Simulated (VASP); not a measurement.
Write the native input for VASP 6.6.1 that does the following.

- Task: single point
- Functional: PBEsol
- Potentials or basis: VASP PAW PBE potentials, release 64 (Ni_sv_GW, O)
- Cutoff: 700 eV
- k mesh: 12 × 12 × 6
- Occupations: gaussian, width 0.05 eV
- Spin: no spin polarisation
- Dipole correction: no
- Further INCAR settings: ALGO = Normal; EDIFF = 1e-06; NBANDS = 22

The structure of NiO2 lies in POSCAR:

```
NiO2
1.0
    2.8028105550      0.0000000000      0.0000000000
   -1.4014052775      2.4273051426      0.0000000000
    0.0000000000      0.0000000000      4.9060395955
Ni O
1 2
Direct
    0.0000000000      0.0000000000      0.5000000000
    0.6666666667      0.3333333333      0.6499533987
    0.3333333333      0.6666666667      0.3500466013
```

This cell differs from its parent crystal: atoms shifted along a free coordinate, c/a of the conventional cell at fixed volume 1.7504.

These files were run (other wordings do the same):

INCAR

```
SYSTEM = NiO2
ALGO = Normal
EDIFF = 1E-6
ENCUT = 700
GGA = PS
GGA_COMPAT = .False.
ISIF = 2
ISMEAR = 0
LASPH = .True.
LCHARG = .True.
LELF = .True.
LREAL = .False.
LVHAR = .True.
LWAVE = .False.
NBANDS = 22
NELM = 120
PREC = Accurate
SIGMA = 0.05
```

KPOINTS

```
k-points
0
Gamma
  12 12 6
  0 0 0
```

Potentials or basis: VASP PAW PBE potentials, release 64 (Ni_sv_GW, O).

The run is started by

```console
$ cat potpaw_PBE.64/Ni_sv_GW/POTCAR potpaw_PBE.64/O/POTCAR > POTCAR
$ mpirun -np 1 vasp_std > vasp.out
```

Results of the run:

```json
{"Pressure": "29.2 GPa", "Largest force": "4.118 eV/Å", "Band gap on the k mesh": "0.88 eV (least direct gap 1.42 eV)"}
```

Caveat: the cell stands under pressure; the PAW data sets were made with another functional, which shifts forces and pressure a little; the run has no spin polarisation.

Wall time 43 s on 1 thread of Intel(R) Xeon(R) 6975P-C (Granite Rapids), on a shared host, peak memory 0.26 GiB.
